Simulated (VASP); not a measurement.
# Zn4SiN (F-43m) in VASP: single point with PBE

Aim: the single point of Zn4SiN with PBE.

Everything below comes from runs of VASP 6.6.1. Logs are shortened: lines on timing, memory, paths and dates and some standing lists are left out, and cuts for length are marked.

**1. The cell of the first run**

Symmetry: F-43m, No. 216, cubic system. The conventional cell has a = 6.968 Å, b = 6.968 Å, c = 6.968 Å, α = 90.00°, β = 90.00°, γ = 90.00°. Zn (site symmetry 3m) has 6 Zn at 2.46 to 2.47 Å and 3 Si at 2.89 Å and 3 N at 2.89 Å within 3.2 Å. Within 3.8 Å of Si (site symmetry -43m) lie 12 Zn at 2.89 Å and 4 N at 3.02 Å. Within 3.8 Å of N (site symmetry -43m) lie 12 Zn at 2.89 Å and 4 Si at 3.02 Å.

The cell was generated, and may not be a known phase.

**2. Single point, PBE**

File INCAR:

```
PREC     = Accurate       # precision mode
ENCUT    = 600            # plane-wave cutoff, eV
EDIFF    = 1E-6           # SCF threshold, eV
ISMEAR   = 0              # smearing method
SIGMA    = 0.1            # smearing width, eV
LREAL    = F              # projectors in reciprocal space
LASPH    = T              # aspherical terms in the spheres
NELM     = 120            # most SCF steps
ALGO     = Normal         # electronic algorithm
ISIF     = 2              # what is computed and relaxed
LWAVE    = F              # write WAVECAR
LCHARG   = T              # write CHGCAR
GGA      = PE             # functional
LELF     = T              # ELF
LVHAR    = T            
NBANDS   = 38             # bands
GGA_COMPAT= F
```

File KPOINTS:

```
regular mesh
0
Gamma
  4 4 4
```

File POSCAR:

```
Zn4SiN
1.0
    0.0000000000      3.4838702300      3.4838702300
    3.4838702300      0.0000000000      3.4838702300
    3.4838702300      3.4838702300      0.0000000000
Zn Si N
4 1 1
Direct
    0.8748729900      0.3753810200      0.8748729900
    0.3753810200      0.8748729900      0.8748729900
    0.8748729900      0.8748729900      0.8748729900
    0.8748729900      0.8748729900      0.3753810200
    0.5000000000      0.5000000000      0.5000000000
    0.2500000000      0.2500000000      0.2500000000
```

Potentials or basis: VASP PAW PBE potentials, release 64 (Zn, Si, N).

Launch:

```
> cat potpaw_PBE.64/Zn/POTCAR potpaw_PBE.64/Si/POTCAR potpaw_PBE.64/N/POTCAR > POTCAR
> mpirun -np 1 vasp_std > vasp.out
```

OUTCAR:

```text
PREC = Accurate
   ENCUT = 600
   EDIFF = 1E-6
   ISMEAR = 0
   LREAL = F
   LASPH = T
   NELM = 120
   ISIF = 2
   GGA = PE

 ion  position               nearest neighbor table
   1  0.875  0.375  0.875-   2 2.46   3 2.46   4 2.46   2 2.47   4 2.47   3 2.47   5 2.89   5 2.89
                             5 2.89
   2  0.375  0.875  0.875-   1 2.46   3 2.46   4 2.46   1 2.47   4 2.47   3 2.47   5 2.89   5 2.89
                             5 2.89
   3  0.875  0.875  0.875-   1 2.46   2 2.46   4 2.46   2 2.47   1 2.47   4 2.47   5 2.89   5 2.89
                             5 2.89
   4  0.875  0.875  0.375-   1 2.46   2 2.46   3 2.46   1 2.47   2 2.47   3 2.47   5 2.89   5 2.89
                             5 2.89
   5  0.500  0.500  0.500-   1 2.89   2 2.89   4 2.89   3 2.89   3 2.89   3 2.89   2 2.89   2 2.89
                             4 2.89   1 2.89   1 2.89   4 2.89
   6  0.250  0.250  0.250-

  LATTYP: Found a face centered cubic cell.
 ALAT       =     6.9677404600

  Lattice vectors:

 A1 = (   0.0000000000,   3.4838702300,   3.4838702300)
 A2 = (   3.4838702300,   0.0000000000,   3.4838702300)
 A3 = (   3.4838702300,   3.4838702300,   0.0000000000)

Analysis of symmetry for initial positions (statically):
=====================================================================
 Subroutine PRICEL returns:
 Original cell was already a primitive cell.

 Routine SETGRP: Setting up the symmetry group for a
 face centered cubic supercell.

 Subroutine GETGRP returns: Found 24 space group operations
 (whereof 24 operations were pure point group operations)
 out of a pool of 48 trial point group operations.

The static configuration has the point symmetry T_d .

Analysis of symmetry for dynamics (positions and initial velocities):
=====================================================================
 Subroutine PRICEL returns:
 Original cell was already a primitive cell.

 Routine SETGRP: Setting up the symmetry group for a
 face centered cubic supercell.

 Subroutine GETGRP returns: Found 24 space group operations
 (whereof 24 operations were pure point group operations)
 out of a pool of 48 trial point group operations.

The dynamic configuration has the point symmetry T_d .

 Subroutine INISYM returns: Found 24 space group operations
 (whereof 24 operations are pure point group operations),
 and found     1 'primitive' translations
[... 85 lines left out ...]
   NELM   =    120;   NELMIN=  2; NELMDL= -5     # of ELM steps
   EDIFF  = 0.1E-05   stopping-criterion for ELM
   LREAL  =      F    real-space projection
   EDIFFG = 0.1E-04   stopping-criterion for IOM
   NSW    =      0    number of steps for IOM
   IBRION =     -1    ionic relax: 0-MD 1-quasi-New 2-CG
   NFREE  =      0    steps in history (QN), initial steepest desc. (CG)
   ISIF   =      2    stress and relaxation
   ISYM   =      2    0-nonsym 1-usesym 2-fastsym
   POTIM  = 0.5000    time-step for ionic-motion
   TEBEG  =    0.0;   TEEND  =   0.0 temperature during run
   PSTRESS=    0.0 pullay stress
   NELECT =      57.0000    total number of electrons
   NUPDOWN=      -1.0000    fix difference up-down
   EMIN   =  10.00;   EMAX   =-10.00  energy-range for DOS
   EFERMI =   0.00;   METHOD = LEGACY
   ISMEAR =     0;   SIGMA  =   0.10  broadening in eV -4-tet -1-fermi 0-gaus
   EFERMI_NEDOS =   21; number of points for ismear=-14 and -15
   IALGO  =     38    algorithm
   IMIX   =      4    mixing-type and parameters
     AMIX     =   0.40;   BMIX     =  1.00
     AMIX_MAG =   1.60;   BMIX_MAG =  1.00
  volume/ion in A,a.u.               =      14.09        95.12
  Fermi-wavevector in a.u.,A,eV,Ry     =   1.435361  2.712439 28.031556  2.060261
  Thomas-Fermi vector in A             =   2.554668
   LORBIT       =      0    0 simple, 1 ext, 2 COOP (PROOUT), +10 PAW based schemes
   GGA     = PE    functional components
   LHFCALC =     F    Hartree Fock is set to
   AEXX    =    0.0000 exact exchange contribution
   IVDW    =     0    specifies the selected vdW correction
   LEPSILON=     F    determine dielectric tensor
   LRPA    =     F    only Hartree local field effects (RPA)
 non-spin polarized calculation
 Gauss-broadening in eV      SIGMA  =   0.10
  energy-cutoff  :      600.00
  volume of cell :       84.57
 maximum number of plane-waves:      2840
   NGX = 19   NGY = 19   NGZ = 19

 number of electron      56.9999971 magnetization

 Free energy of the ion-electron system (eV)
  ---------------------------------------------------
  ext. energy  EPLUGINS =         0.00000000
  ---------------------------------------------------
  free energy    TOTEN  =       -12.76469645 eV

  energy without entropy =      -12.73971536  energy(sigma->0) =      -12.75220591

 E-fermi :   4.2325     XC(G=0): -11.4336

 val. band max:        4.2268399842   @ k =   0.5000   0.2500   0.0000
 cond. band min:       4.4362427232   @ k =  -0.2500   0.2500   0.0000
 fundamental gap:      0.2094027391
 Fermi energy:         4.2325142070

 k-point     1 :       0.0000    0.0000    0.0000
  band No.  band energies     occupation
      1      -9.1342      2.00000
      2      -6.0758      2.00000
      3      -4.6937      2.00000
      4      -4.6937      2.00000
      5      -4.6937      2.00000
      6      -4.5544      2.00000
[... 317 lines left out ...]
     37      11.4225      0.00000
     38      12.2556      0.00000

------------------------ aborting loop because EDIFF is reached ----------------------------------------

  FORCE on cell =-STRESS in cart. coord.  units (eV):
  Direction    XX          YY          ZZ          XY          YZ          ZX
  --------------------------------------------------------------------------------------
  -------------------------------------------------------------------------------------
  Total        1.5141492      1.5141492      1.5141492      0.0000000     -0.0000000      0.0000000
  in kB       28.6855618     28.6855618     28.6855618      0.0000000     -0.0000000      0.0000000
  external PRESSURE =      28.6855618 kB  Pullay stress =       0.0000000 kB

 VOLUME and BASIS-vectors are now :
 -----------------------------------------------------------------------------
  energy-cutoff  :      600.00
  volume of cell :       84.57
      direct lattice vectors                 reciprocal lattice vectors
     0.000000000  3.483870230  3.483870230    -0.143518549  0.143518549  0.143518549
     3.483870230  0.000000000  3.483870230     0.143518549 -0.143518549  0.143518549
     3.483870230  3.483870230  0.000000000     0.143518549  0.143518549 -0.143518549

 POSITION                                       TOTAL-FORCE (eV/Angst)
 -----------------------------------------------------------------------------------
      4.35572      6.09589      4.35572        -0.044644      0.044644     -0.044644
      6.09589      4.35572      4.35572         0.044644     -0.044644     -0.044644
      6.09589      6.09589      6.09589         0.044644      0.044644      0.044644
      4.35572      4.35572      6.09589        -0.044644     -0.044644      0.044644
      3.48387      3.48387      3.48387         0.000000     -0.000000      0.000000
      1.74194      1.74194      1.74194         0.000000     -0.000000      0.000000
 -----------------------------------------------------------------------------------
    total drift:                                0.000011      0.000011      0.000012

  FREE ENERGIE OF THE ION-ELECTRON SYSTEM (eV)
  ---------------------------------------------------
  free  energy   TOTEN  =       -12.7646964491 eV

  energy  without entropy=      -12.7397153644  energy(sigma->0) =      -12.75220591
```

OSZICAR:

```text
N       E                     dE             d eps       ncg     rms          rms(c)
DAV:   1     0.423308676219E+03    0.42331E+03   -0.29072E+04   608   0.235E+03
DAV:   2     0.289250117337E+02   -0.39438E+03   -0.38047E+03   608   0.464E+02
DAV:   3    -0.141390810968E+02   -0.43064E+02   -0.41778E+02   704   0.141E+02
DAV:   4    -0.158490719550E+02   -0.17100E+01   -0.16976E+01   638   0.258E+01
DAV:   5    -0.158666003515E+02   -0.17528E-01   -0.17525E-01   668   0.241E+00    0.116E+01
DAV:   6    -0.165963928468E+02   -0.72979E+00   -0.69787E+01   826   0.609E+01    0.168E+01
DAV:   7    -0.127678132272E+02    0.38286E+01   -0.16445E+01   816   0.190E+01    0.507E+00
DAV:   8    -0.127808195127E+02   -0.13006E-01   -0.11453E+00   614   0.552E+00    0.219E+00
DAV:   9    -0.127659177331E+02    0.14902E-01   -0.60320E-02   756   0.125E+00    0.389E-01
DAV:  10    -0.127648036845E+02    0.11140E-02   -0.14548E-02   650   0.623E-01    0.159E-01
DAV:  11    -0.127648466722E+02   -0.42988E-04   -0.12798E-03   650   0.187E-01    0.109E-01
DAV:  12    -0.127647130679E+02    0.13360E-03   -0.39394E-04   678   0.892E-02    0.497E-02
DAV:  13    -0.127646992681E+02    0.13800E-04   -0.20238E-04   646   0.466E-02    0.158E-02
DAV:  14    -0.127646970708E+02    0.21973E-05   -0.89106E-06   600   0.177E-02    0.474E-03
DAV:  15    -0.127646964491E+02    0.62169E-06   -0.13834E-06   482   0.554E-03
   1 F= -.12764696E+02 E0= -.12752206E+02  d E =-.249811E-01
```

stdout:

```text
POSCAR found type information on POSCAR ZnSiN
 POSCAR found :  3 types and       6 ions
 scaLAPACK will be used
 LDA part: xc-table for (Slater+PW92), standard interpolation
 POSCAR, INCAR and KPOINTS ok, starting setup
 FFT: planning ... GRIDC
 FFT: planning ... GRID_SOFT
 FFT: planning ... GRID
 WAVECAR not read
 entering main loop
```

It took 70 s on 1 thread of Intel Xeon 8481C, shared host; peak memory 0.25 GiB.

What came out:

| Quantity | Value |
| --- | --- |
| Free energy | -12.7647 eV |
| Pressure | 2.9 GPa |
| Largest force | 0.077 eV/Å |
| Band gap on the k mesh | zero (an odd number of electrons rules out a gap without spin polarisation) |

Forces in eV/Å, atoms in the order of the input:
```
Zn  -0.045  0.045 -0.045
Zn   0.045 -0.045 -0.045
Zn   0.045  0.045  0.045
Zn  -0.045 -0.045  0.045
Si   0.000  0.000  0.000
N    0.000  0.000  0.000
```

Levels at points of the mesh, in eV from the Fermi level:
| k point | band 26 | band 27 | band 28 | band 29 | band 30 | band 31 | band 32 | band 33 |
| --- | --- | --- | --- | --- | --- | --- | --- | --- |
| (0.00, 0.00, 0.00) | -2.64 | -2.07 | -1.52 | -1.52 | -1.52 | 1.73 | 1.73 | 1.73 |
| (0.50, 0.00, 0.00) | -3.11 | -1.69 | -1.69 | -0.38 | 0.70 | 1.73 | 1.73 | 4.11 |
| (0.50, 0.50, 0.00) | -4.48 | -0.13 | -0.12 | 0.49 | 0.49 | 4.20 | 4.28 | 4.28 |

Caveat: the k points lie up to 0.39 Å⁻¹ apart, too coarse for converged energies and pressures of a metal.

The gap in the log of VASP goes by the Fermi energy; the results here count the filled bands.